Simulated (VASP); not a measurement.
# BN: single point with HSE06

The system is BN.

```
B N
1.0
     0.00000    1.80483    1.76494
     1.80483    0.00000    1.76494
     1.80483    1.80483    0.00000
B N
1 1
Cartesian
  0.0000 0.0000 0.0000
  0.9024 0.9024 0.8825
```

This cell differs from its parent crystal: uniaxial z strain -2.2%.

- Program: VASP 6.6.1
- Task: single point
- Functional: HSE06
- Potentials or basis: VASP PAW PBE potentials, release 64 (B, N)
- Cutoff: 520 eV
- k mesh: 8 × 8 × 8
- Occupations: gaussian, width 0.01 eV
- Spin: no spin polarisation
- Dipole correction: no
- Grid for exact exchange (PRECFOCK): Normal
- Further INCAR settings: ALGO = Normal; EDIFF = 1e-07; NBANDS = 11
- Share of exact exchange: 0.25
- Screening parameter: 0.2079 1/Å

| Quantity | Value |
| --- | --- |
| Pressure | 5.2 GPa |
| Band gap on the k mesh | 5.39 eV (least direct gap 10.44 eV) |

Stress tensor (GPa, compression positive):
```
 0.41  0.00  0.00
 0.00  0.41  0.00
 0.00  0.00 14.73
```

Levels at points of the mesh, in eV from the valence-band top:
| k point | band 2 | band 3 | band 4 | band 5 | band 6 | band 7 |
| --- | --- | --- | --- | --- | --- | --- |
| (0.00, 0.00, 0.00) | -0.22 | -0.22 | 0.00 | 10.44 | 10.60 | 10.60 |
| (0.50, 0.00, 0.00) | -12.04 | -2.49 | -2.12 | 11.85 | 12.37 | 12.89 |
| (0.50, 0.50, 0.00) | -9.87 | -5.81 | -5.81 | 5.39 | 10.38 | 20.78 |
| (0.50, 0.00, 0.50) | -10.22 | -5.50 | -5.48 | 5.80 | 10.93 | 20.52 |

Wall time 12 min on 1 thread of Intel(R) Xeon(R) 6975P-C (Granite Rapids) (shared host), peak memory 0.23 GiB.

Caveat: the cell differs from its parent crystal (uniaxial z strain -2.2%); the stress differs along the axes, from 0 to 15 GPa; the PAW data sets were made with another functional, which shifts forces and pressure a little. A k mesh can miss the band edges.
